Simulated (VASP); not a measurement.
Input of a VASP 6.6.1 run:

INCAR

```
  ALGO = Normal
  DIPOL = 0.5 0.5 0.391
  EDIFF = 1E-6
  ENCUT = 400
  GGA = PE
  GGA_COMPAT = False
  IDIPOL = 3
  ISIF = 2
  ISMEAR = 0
  IVDW = 12
  LASPH = True
  LCHARG = False
  LDIPOL = True
  LREAL = False
  LWAVE = False
  NBANDS = 35
  NELM = 120
  NELMDL = -8
  PREC = Accurate
  SIGMA = 0.05
```

KPOINTS

```
k-points
0
Gamma
  9 9 1
```

The input POSCAR:

```
WSeS
1.0
    3.2215140544      0.0000000000      0.0000000000
   -1.6107570272      2.7899130098      0.0000000000
    0.0000000000      0.0000000000     24.0220193920
W S Se
2 2 2
Direct
    0.0000000000      0.0000000000      0.2588655007
    1.3333333333      1.6666666667      0.5286600417
    0.3333333333      0.6666666667      0.3230789872
    1.0000000000      1.0000000000      0.5928735282
    0.3333333333      0.6666666667      0.1873281312
    1.0000000000      1.0000000000      0.4571226722
```

Potentials or basis: VASP PAW PBE potentials, release 64 (W_sv, S, Se).

The run is started by

```sh
$ cat potpaw_PBE.64/W_sv/POTCAR potpaw_PBE.64/S/POTCAR potpaw_PBE.64/Se/POTCAR > POTCAR
$ mpirun -np 1 vasp_std > vasp.out
```

(1) Estimate the largest force.

(2) Estimate the dispersion energy per atom.

(3) Estimate the band gap on the k mesh.

Results:

(1) 0.099 eV/Å.

(2) -0.378 eV.

(3) 1.17 eV (least direct gap 1.18 eV).

Caveat: the cell differs from its parent crystal (layers slid over each other); spin-orbit coupling is left out, which moves the levels of the heavy elements.

Time and hardware: the PBE+D3(BJ) single point behind this (6 atoms in its input) took 3.6 min (wall time) on one MPI rank of Intel Xeon 8259CL. The host was shared with other jobs, which can slow a run.
